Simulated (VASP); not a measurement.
A run of VASP 6.6.1:

The input INCAR:

```
SYSTEM = Gd
PREC = Accurate
ENCUT = 520
EDIFF = 1E-6
ISMEAR = -1
SIGMA = 0.05
LREAL = .False.
LASPH = .True.
NELM = 150
ALGO = Normal
ISIF = 2
LWAVE = .False.
LCHARG = .True.
ISPIN = 2
MAGMOM = 7
LORBIT = 11
LMAXMIX = 6
GGA = PS
LELF = .True.
LVHAR = .True.
NBANDS = 19
```

The input KPOINTS:

```
regular mesh
0
Gamma
  9 9 9
  0 0 0
```

File POSCAR:

```
Gd
1.0
   -1.9836618701      1.9836618701      1.9836618701
    1.9836618701     -1.9836618701      1.9836618701
    1.9836618701      1.9836618701     -1.9836618701
Gd
1
Direct
    0.0000000000      0.0000000000      0.0000000000
```

Potentials or basis: VASP PAW PBE potentials, release 64 (Gd).

Run with:

```console
$ cat potpaw_PBE.64/Gd/POTCAR > POTCAR
$ mpirun -np 1 vasp_std > vasp.out
```

Hardware: 1 thread of Intel(R) Xeon(R) Platinum 8488C (Sapphire Rapids), with other jobs on the host.

Question: Estimate the wall time of this run.

Answer: Run time: 99 s on 1 thread of Intel(R) Xeon(R) Platinum 8488C (Sapphire Rapids), with other jobs on the host, peak memory 0.2 GiB. Counts: scf iterations 27, k points 35.
